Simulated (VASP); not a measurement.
# Rh (Fm-3m) in VASP: further runs

Rh is run at these levels: PBE; tasks: relaxation of cell and atoms.

All numbers are computed with VASP 6.6.1; they aren't measurements. Logs are shortened: lines on timing, memory, paths and dates and some standing lists are left out, and cuts for length are marked.

## Step 1: The cell of the first run

Symmetry: Fm-3m, No. 225, cubic system. Conventional cell: a = 3.796 Å, b = 3.796 Å, c = 3.796 Å, α = 90.00°, β = 90.00°, γ = 90.00°. Rh (site symmetry m-3m) has 12 Rh at 2.68 Å within 3.5 Å.

## Step 2: Relaxation of cell and atoms, PBE

INCAR reads:

```
PREC     = Accurate       # precision mode
ENCUT    = 500            # plane-wave cutoff, eV
EDIFF    = 1E-7           # SCF threshold, eV
ISMEAR   = -1             # smearing method
SIGMA    = 0.1            # smearing width, eV
LREAL    = False          # projectors in reciprocal space
LASPH    = True           # aspherical terms in the spheres
NELM     = 120            # most SCF steps
ALGO     = Normal         # electronic algorithm
ISIF     = 3              # what is computed and relaxed
LWAVE    = False          # write WAVECAR
LCHARG   = False          # write CHGCAR
GGA      = PE             # functional
IBRION   = 2              # ionic algorithm
NSW      = 80             # ionic steps
EDIFFG   = -0.01          # ionic threshold
GGA_COMPAT= False        
NELMIN   = 4
```

KPOINTS reads:

```
Automatic mesh
0
Gamma
  14 14 14
```

POSCAR reads:

```
Rh
1.0
    0.0000000000      1.8978500000      1.8978500000
    1.8978500000      0.0000000000      1.8978500000
    1.8978500000      1.8978500000      0.0000000000
Rh
1
Direct
    0.0000000000      0.0000000000      0.0000000000
```

Potentials or basis: VASP PAW PBE potentials, release 64 (Rh_pv).

Launch:

```console
> cat potpaw_PBE.64/Rh_pv/POTCAR > POTCAR
> mpirun -np 1 vasp_std > vasp.out
```

OUTCAR:

```text
PREC = Accurate
   ENCUT = 500
   EDIFF = 1E-7
   ISMEAR = -1
   LREAL = False
   LASPH = True
   NELM = 120
   ISIF = 3
   GGA = PE
   IBRION = 2
   NSW = 80
   EDIFFG = -0.01
   NELMIN = 4

 ion  position               nearest neighbor table
   1  0.000  0.000  0.000-

  LATTYP: Found a face centered cubic cell.
 ALAT       =     3.7957000000

  Lattice vectors:

 A1 = (   0.0000000000,   1.8978500000,   1.8978500000)
 A2 = (   1.8978500000,   0.0000000000,   1.8978500000)
 A3 = (   1.8978500000,   1.8978500000,   0.0000000000)

Analysis of symmetry for initial positions (statically):
=====================================================================
 Subroutine PRICEL returns:
 Original cell was already a primitive cell.

 Routine SETGRP: Setting up the symmetry group for a
 face centered cubic supercell.

 Subroutine GETGRP returns: Found 48 space group operations
 (whereof 48 operations were pure point group operations)
 out of a pool of 48 trial point group operations.

The static configuration has the point symmetry O_h .

Analysis of symmetry for dynamics (positions and initial velocities):
=====================================================================
 Subroutine PRICEL returns:
 Original cell was already a primitive cell.

 Routine SETGRP: Setting up the symmetry group for a
 face centered cubic supercell.

 Subroutine GETGRP returns: Found 48 space group operations
 (whereof 48 operations were pure point group operations)
 out of a pool of 48 trial point group operations.

The dynamic configuration has the point symmetry O_h .

 Subroutine INISYM returns: Found 48 space group operations
 (whereof 48 operations are pure point group operations),
 and found     1 'primitive' translations

----------------------------------------------------------------------------------------

                                     Primitive cell

  volume of cell :      13.6715

  direct lattice vectors                    reciprocal lattice vectors
     0.000000000  1.897850000  1.897850000    -0.263456016  0.263456016  0.263456016
     1.897850000  0.000000000  1.897850000     0.263456016 -0.263456016  0.263456016
     1.897850000  1.897850000  0.000000000     0.263456016  0.263456016 -0.263456016

  length of vectors
     2.683965209  2.683965209  2.683965209     0.456319205  0.456319205  0.456319205

  position of ions in fractional coordinates (direct lattice)
     0.000000000  0.000000000  0.000000000

  ion indices of the primitive-cell ions
   primitive index   ion index
                 1           1

----------------------------------------------------------------------------------------

 KPOINTS: Automatic mesh

Automatic generation of k-mesh.
 Grid dimensions read from file:
 generate k-points for:   14   14   14

 Generating k-lattice:

  Cartesian coordinates                     Fractional coordinates (reciprocal lattice)
    -0.018818287  0.018818287  0.018818287     0.071428571  0.000000000  0.000000000
     0.018818287 -0.018818287  0.018818287     0.000000000  0.071428571  0.000000000
     0.018818287  0.018818287 -0.018818287     0.000000000  0.000000000  0.071428571

  Length of vectors
     0.032594229  0.032594229  0.032594229

  Shift w.r.t. Gamma in fractional coordinates (k-lattice)
     0.000000000  0.000000000  0.000000000

 Subroutine IBZKPT returns following result:
 ===========================================

 Found    104 irreducible k-points:

 Following reciprocal coordinates:
            Coordinates               Weight
  0.000000  0.000000  0.000000      1.000000
  0.071429  0.000000  0.000000      8.000000
  0.142857  0.000000  0.000000      8.000000
  0.214286  0.000000  0.000000      8.000000
  0.285714  0.000000  0.000000      8.000000
  0.357143  0.000000  0.000000      8.000000
[... 16 lines left out ...]
  0.214286  0.142857  0.000000     24.000000
  0.285714  0.142857  0.000000     24.000000
 [... further k-points ...]
   k-points           NKPTS =    104   k-points in BZ     NKDIM =    104   number of bands    NBANDS=     11
   number of dos      NEDOS =    301   number of ions     NIONS =      1
   total plane-waves  NPLWV =   8000
   dimension x,y,z NGX =    20 NGY =   20 NGZ =   20
   dimension x,y,z NGXF=    40 NGYF=   40 NGZF=   40
   ions per type =               1
   NGX,Y,Z   is equivalent  to a cutoff of  12.39, 12.39, 12.39 a.u.
   NGXF,Y,Z  is equivalent  to a cutoff of  24.78, 24.78, 24.78 a.u.
 SYSTEM =  unknown system
   PREC   = accura    normal or accurate (medium, high low for compatibility)
   ISTART =      0    job   : 0-new  1-cont  2-samecut
   ICHARG =      2    charge: 1-file 2-atom 10-const
   ISPIN  =      1    spin polarized calculation?
   LNONCOLLINEAR =      F non collinear calculations
   LSORBIT =      F    spin-orbit coupling
   LASPH  =      T    aspherical Exc in radial PAW
   ENCUT  =  500.0 eV  36.75 Ry    6.06 a.u.   4.89  4.89  4.89*2*pi/ulx,y,z
   NELM   =    120;   NELMIN=  4; NELMDL= -5     # of ELM steps
   EDIFF  = 0.1E-06   stopping-criterion for ELM
   LREAL  =      F    real-space projection
   EDIFFG = -.1E-01   stopping-criterion for IOM
   NSW    =     80    number of steps for IOM
   IBRION =      2    ionic relax: 0-MD 1-quasi-New 2-CG
   NFREE  =      1    steps in history (QN), initial steepest desc. (CG)
   ISIF   =      3    stress and relaxation
   ISYM   =      2    0-nonsym 1-usesym 2-fastsym
   POTIM  = 0.5000    time-step for ionic-motion
   TEBEG  =    0.0;   TEEND  =   0.0 temperature during run
   PSTRESS=    0.0 pullay stress
   NELECT =      15.0000    total number of electrons
   NUPDOWN=      -1.0000    fix difference up-down
   EMIN   =  10.00;   EMAX   =-10.00  energy-range for DOS
   EFERMI =   0.00;   METHOD = LEGACY
   ISMEAR =    -1;   SIGMA  =   0.10  broadening in eV -4-tet -1-fermi 0-gaus
   EFERMI_NEDOS =   21; number of points for ismear=-14 and -15
   IALGO  =     38    algorithm
   IMIX   =      4    mixing-type and parameters
     AMIX     =   0.40;   BMIX     =  1.00
     AMIX_MAG =   1.60;   BMIX_MAG =  1.00
  volume/ion in A,a.u.               =      13.67        92.26
  Fermi-wavevector in a.u.,A,eV,Ry     =   1.688496  3.190795 38.790465  2.851019
  Thomas-Fermi vector in A             =   2.770792
   LORBIT       =      0    0 simple, 1 ext, 2 COOP (PROOUT), +10 PAW based schemes
   GGA     = PE    functional components
   LHFCALC =     F    Hartree Fock is set to
   AEXX    =    0.0000 exact exchange contribution
   IVDW    =     0    specifies the selected vdW correction
   LEPSILON=     F    determine dielectric tensor
   LRPA    =     F    only Hartree local field effects (RPA)
 conjugate gradient relaxation of ions
 non-spin polarized calculation
  energy-cutoff  :      500.00
  volume of cell :       13.67
 maximum number of plane-waves:       356
   NGX =  9   NGY =  9   NGZ =  9

--------------------------------------- Ionic step        1  -------------------------------------------

 number of electron      15.0000007 magnetization

 Free energy of the ion-electron system (eV)
  ---------------------------------------------------
  ext. energy  EPLUGINS =         0.00000000
  ---------------------------------------------------
  free energy    TOTEN  =        -7.27037991 eV

  energy without entropy =       -7.22787778  energy(sigma->0) =       -7.24912885

------------------------ aborting loop because EDIFF is reached ----------------------------------------

  FORCE on cell =-STRESS in cart. coord.  units (eV):
  Direction    XX          YY          ZZ          XY          YZ          ZX
  --------------------------------------------------------------------------------------
  -------------------------------------------------------------------------------------
  Total        0.6777037      0.6777037      0.6777037      0.0000000     -0.0000000     -0.0000000
  in kB       79.4209026     79.4209026     79.4209026      0.0000000     -0.0000000     -0.0000000
  external PRESSURE =      79.4209026 kB  Pullay stress =       0.0000000 kB
[... 90 lines left out ...]
  energy  without entropy=       -7.2349750011  energy(sigma->0) =       -7.25751201

--------------------------------------- Ionic step        4  -------------------------------------------

 number of electron      15.0000003 magnetization

 Free energy of the ion-electron system (eV)
  ---------------------------------------------------
  ext. energy  EPLUGINS =         0.00000000
  ---------------------------------------------------
  free energy    TOTEN  =        -7.28005479 eV

  energy without entropy =       -7.23503893  energy(sigma->0) =       -7.25754686

 E-fermi :  11.4754     XC(G=0): -13.8792

 val. band max:       11.4474239936   @ k =  -0.2857   0.3571   0.0714
 cond. band min:      11.4793159434   @ k =   0.3571   0.0714   0.0000
 fundamental gap:      0.0318919498
 Fermi energy:        11.4753918902

 k-point     1 :       0.0000    0.0000    0.0000
  band No.  band energies     occupation
      1     -34.8486      2.00000
      2     -34.8486      2.00000
      3     -34.8486      2.00000
      4       3.6918      2.00000
      5       8.5185      2.00000
      6       8.5185      2.00000
      7       8.5185      2.00000
      8      10.5282      1.99985
      9      10.5282      1.99985
     10      27.4885      0.00000
     11      32.1028      0.00000
[... 309 lines left out ...]
 k-point    24 :       0.2857    0.1429    0.0000
  band No.  band energies     occupation
      1     -35.1869      2.00000
      2     -34.9428      2.00000
      3     -34.9354      2.00000
      4       5.9175      2.00000
      5       7.5422      2.00000
      6       8.8558      2.00000
      7       9.3945      2.00000
      8      10.6063      1.99966
      9      11.2281      1.84440
     10      27.2570      0.00000
     11      29.7559      0.00000

 [... further k-points ...]

------------------------ aborting loop because EDIFF is reached ----------------------------------------

  FORCE on cell =-STRESS in cart. coord.  units (eV):
  Direction    XX          YY          ZZ          XY          YZ          ZX
  --------------------------------------------------------------------------------------
  -------------------------------------------------------------------------------------
  Total       -0.0006437     -0.0006437     -0.0006437     -0.0000000      0.0000000     -0.0000000
  in kB       -0.0732745     -0.0732745     -0.0732745     -0.0000000      0.0000000     -0.0000000
  external PRESSURE =      -0.0732745 kB  Pullay stress =       0.0000000 kB
[... 16 lines left out ...]
  FREE ENERGIE OF THE ION-ELECTRON SYSTEM (eV)
  ---------------------------------------------------
  free  energy   TOTEN  =        -7.2800547856 eV

  energy  without entropy=       -7.2350389328  energy(sigma->0) =       -7.25754686

 reached required accuracy - stopping structural energy minimisation
```

It took 36 s on 1 thread of AMD EPYC 7R43 (Zen 3), shared host; peak memory 0.11 GiB.

Results:

- Free energy: -7.2801 eV
- Relaxed volume: 14.08 Å³/atom
- Relaxed cell: a = 2.710 Å, b = 2.710 Å, c = 2.710 Å, α = 60.00°, β = 60.00°, γ = 60.00°
- Space group after relaxing (to 0.1 Å): Fm-3m (No. 225)
- Energy gained by relaxing: 9.7 meV/atom
- Ionic steps: 4
- Pressure after relaxing: 0.0 GPa
- Band gap on the k mesh: zero (an odd number of electrons rules out a gap without spin polarisation)

The path:
```tsv
step	energy change (eV)	largest force (eV/Å)	pressure (GPa)	volume (Å³)
1	0.0000	0.0000	7.94	13.67
2	0.0376	0.0000	-14.37	15.06
3	-0.0097	0.0000	-0.17	14.08
4	-0.0097	0.0000	-0.01	14.08
```

Final structure:
```
Rh
1.0
     0.00000    1.91634    1.91634
     1.91634    0.00000    1.91634
     1.91634    1.91634    0.00000
Rh
1
Direct
  0.00000 0.00000 0.00000
```

PBE usually gives volumes a little too large and moduli too small. Zero-point motion and thermal expansion aren't in these numbers.

## Step 3: Relaxation of cell and atoms, PBE, target pressure 5 GPa, at which the enthalpy is minimised

INCAR reads:

```
  PREC = Accurate
  ENCUT = 500
  EDIFF = 1E-7
  ISMEAR = -1
  SIGMA = 0.1
  LREAL = F
  LASPH = T
  NELM = 120
  ALGO = Normal
  ISIF = 3
  LWAVE = F
  LCHARG = F
  GGA = PE
  IBRION = 2
  NSW = 80
  EDIFFG = -0.01
  PSTRESS = 50.0
  GGA_COMPAT = F
  NELMIN = 4
```

KPOINTS is that of step 2.

POSCAR is that of step 2.

Potentials or basis: VASP PAW PBE potentials, release 64 (Rh_pv).

Launch:

```console
> cat potpaw_PBE.64/Rh_pv/POTCAR > POTCAR
> mpirun -np 1 vasp_std > vasp.out
```

It took 28 s on 1 thread of AMD EPYC 7R43 (Zen 3), shared host; peak memory 0.11 GiB.

The run converged. Its results:

| Property | Result |
| --- | --- |
| Free energy | -7.2761 eV |
| Relaxed volume | 13.81 Å³/atom |
| Relaxed cell | a = 2.693 Å, b = 2.693 Å, c = 2.693 Å, α = 60.00°, β = 60.00°, γ = 60.00° |
| Space group after relaxing (to 0.1 Å) | Fm-3m (No. 225) |
| Energy change on relaxing (the run minimises the enthalpy) | -5.7 meV/atom |
| Ionic steps | 3 |
| Pressure after relaxing | 5.0 GPa |
| Band gap on the k mesh | zero (an odd number of electrons rules out a gap without spin polarisation) |

The path:
```
step  energy change (eV)  largest force (eV/Å)  pressure (GPa)  volume (Å³)
   1              0.0000                0.0000            7.94        13.67
   2             -0.0091                0.0000           -1.76        14.17
   3             -0.0057                0.0000            4.98        13.81
```

Final structure:
```cif
data_structure
_symmetry_space_group_name_H-M 'P 1'
_symmetry_Int_Tables_number 1
_cell_length_a 2.6932
_cell_length_b 2.6932
_cell_length_c 2.6932
_cell_angle_alpha 60.000
_cell_angle_beta 60.000
_cell_angle_gamma 60.000
_cell_volume 13.81
loop_
_atom_site_label
_atom_site_type_symbol
_atom_site_fract_x
_atom_site_fract_y
_atom_site_fract_z
_atom_site_occupancy
Rh1 Rh 0.00000 0.00000 0.00000 1
```

Levels at points of the mesh, in eV from the Fermi level:
| k point | band 3 | band 4 | band 5 | band 6 | band 7 | band 8 | band 9 | band 10 | band 11 |
| --- | --- | --- | --- | --- | --- | --- | --- | --- | --- |
| (0.00, 0.00, 0.00) | -46.36 | -7.92 | -3.04 | -3.04 | -3.04 | -0.97 | -0.97 | 16.00 | 20.57 |
| (0.50, 0.00, 0.00) | -46.46 | -6.07 | -3.12 | -3.12 | 0.58 | 0.58 | 0.74 | 8.60 | 15.51 |
| (0.50, 0.50, 0.00) | -46.62 | -6.26 | -5.89 | 0.55 | 0.99 | 0.99 | 3.26 | 12.22 | 13.30 |

Caveat: the cell is relaxed towards a set pressure, so the run minimises the enthalpy, not the energy.

## Step 4: Relaxation of cell and atoms, PBE, target pressure 10 GPa, at which the enthalpy is minimised

INCAR reads:

```
ALGO = Normal ; EDIFF = 1E-7
EDIFFG = -0.01 ; ENCUT = 500
GGA = PE ; GGA_COMPAT = False
IBRION = 2 ; ISIF = 3
ISMEAR = -1 ; LASPH = True
LCHARG = False ; LREAL = False
LWAVE = False ; NELM = 120
NELMIN = 4 ; NSW = 80
PREC = Accurate ; PSTRESS = 100.0
SIGMA = 0.1
```

KPOINTS reads:

```
k-points
0
Gamma
  14 14 14
```

POSCAR is that of step 3.

Launch:

```console
> cat potpaw_PBE.64/Rh_pv/POTCAR > POTCAR
> mpirun -np 1 vasp_std > vasp.out
```

It took 28 s on 1 thread of AMD EPYC 7R43 (Zen 3), shared host; peak memory 0.1 GiB.

Results (log left out):

```yaml
Free_energy: -7.2652 eV
Relaxed_volume: 13.58 Å³/atom
Relaxed_cell: a = 2.678 Å, b = 2.678 Å, c = 2.678 Å, α = 60.00°, β = 60.00°, γ = 60.00°
Space_group_after_relaxing_to_0.1_Å: Fm-3m (No. 225)
Energy_change_on_relaxing_the_run_minimises_the_enthalpy: +5.2 meV/atom
Ionic_steps: 3
Pressure_after_relaxing: 10.0 GPa
Band_gap_on_the_k_mesh: zero (an odd number of electrons rules out a gap without spin polarisation)
```

The path:
| step | energy change (eV) | largest force (eV/Å) | pressure (GPa) | volume (Å³) |
| --- | --- | --- | --- | --- |
| 1 | 0.0000 | 0.0000 | 7.94 | 13.67 |
| 2 | 0.0254 | 0.0000 | 15.94 | 13.33 |
| 3 | 0.0052 | 0.0000 | 10.00 | 13.58 |

Final structure:
```xyz
1
Lattice="0.0000 1.8935 1.8935 1.8935 0.0000 1.8935 1.8935 1.8935 0.0000" Properties=species:S:1:pos:R:3 pbc="T T T"
Rh    0.0000    0.0000    0.0000
```

Levels at points of the mesh, in eV from the Fermi level:
| k point | band 5 | band 6 | band 7 | band 8 | band 9 | band 10 |
| --- | --- | --- | --- | --- | --- | --- |
| (0.00, 0.00, 0.00) | -3.13 | -3.13 | -3.13 | -1.00 | -1.00 | 15.99 |
| (0.50, 0.00, 0.00) | -3.21 | -3.21 | 0.60 | 0.60 | 0.72 | 8.78 |
| (0.50, 0.50, 0.00) | -6.05 | 0.57 | 1.02 | 1.02 | 3.29 | 12.44 |

Caveat: the cell is relaxed towards a set pressure, so the run minimises the enthalpy, not the energy.

## Step 5: Relaxation of cell and atoms, PBE, target pressure 20 GPa, at which the enthalpy is minimised

INCAR reads:

```
SYSTEM = Rh
PREC = Accurate
ENCUT = 500
EDIFF = 1E-7
ISMEAR = -1
SIGMA = 0.1
LREAL = .FALSE.
LASPH = .TRUE.
NELM = 120
ALGO = Normal
ISIF = 3
LWAVE = .FALSE.
LCHARG = .FALSE.
GGA = PE
IBRION = 2
NSW = 80
EDIFFG = -0.01
PSTRESS = 200.0
GGA_COMPAT = .FALSE.
NELMIN = 4
```

KPOINTS reads:

```
regular mesh
0
G
  14 14 14
  0 0 0
```

POSCAR is that of step 4.

Launch:

```console
> cat potpaw_PBE.64/Rh_pv/POTCAR > POTCAR
> mpirun -np 1 vasp_std > vasp.out
```

Run time: 36 s. Hardware: 1 thread of AMD EPYC 7R43 (Zen 3), shared host; peak memory 0.11 GiB.

It converged, with:

```yaml
Free_energy: -7.2278 eV
Relaxed_volume: 13.17 Å³/atom
Relaxed_cell: a = 2.651 Å, b = 2.651 Å, c = 2.651 Å, α = 60.00°, β = 60.00°, γ = 60.00°
Space_group_after_relaxing_to_0.1_Å: Fm-3m (No. 225)
Energy_change_on_relaxing_the_run_minimises_the_enthalpy: +42.6 meV/atom
Ionic_steps: 4
Pressure_after_relaxing: 19.9 GPa
Band_gap_on_the_k_mesh: zero (an odd number of electrons rules out a gap without spin polarisation)
```

The path:
| step | energy change (eV) | largest force (eV/Å) | pressure (GPa) | volume (Å³) |
| --- | --- | --- | --- | --- |
| 1 | 0.0000 | 0.0000 | 7.94 | 13.67 |
| 2 | 0.4363 | 0.0000 | 73.44 | 11.74 |
| 3 | 0.0403 | 0.0000 | 19.40 | 13.19 |
| 4 | 0.0426 | 0.0000 | 19.91 | 13.17 |

Final structure:
```
Rh
1.0
     0.00000    1.87452    1.87452
     1.87452    0.00000    1.87452
     1.87452    1.87452    0.00000
Rh
1
Direct
  0.00000 0.00000 0.00000
```

Levels at points of the mesh, in eV from the Fermi level:
```
           k point  band 4  band 5  band 6  band 7  band 8  band 9  band 10  band 11
(0.00, 0.00, 0.00)   -8.27   -3.28   -3.28   -3.28   -1.04   -1.04    15.96    20.43
(0.50, 0.00, 0.00)   -6.47   -3.36   -3.36    0.63    0.63    0.69     9.11    15.48
(0.50, 0.50, 0.00)   -6.72   -6.33    0.60    1.08    1.08    3.33    12.84    13.59
```

Caveat: the cell is relaxed towards a set pressure, so the run minimises the enthalpy, not the energy.

## Step 6: The runs side by side

```csv
cell,gap on the mesh (eV),pressure (GPa)
relaxed,none,0.0
relaxed to 5 GPa,none,5.0
relaxed to 10 GPa,none,10.0
relaxed to 20 GPa,none,19.9
```

Alike in all rows: task relaxation of cell and atoms; level PBE; potentials or basis VASP PAW PBE potentials, release 64 (Rh_pv); no spin polarisation; k mesh 14 × 14 × 14; cutoff (eV) 500; smearing fermi-dirac 0.1 eV.

Caveats: the cell is relaxed towards a set pressure, so the run minimises the enthalpy, not the energy (at least some runs).

Total energies depend on the potentials used, so only differences within one code and one set of settings carry meaning.

The gap in the log of VASP goes by the Fermi energy; the results here count the filled bands.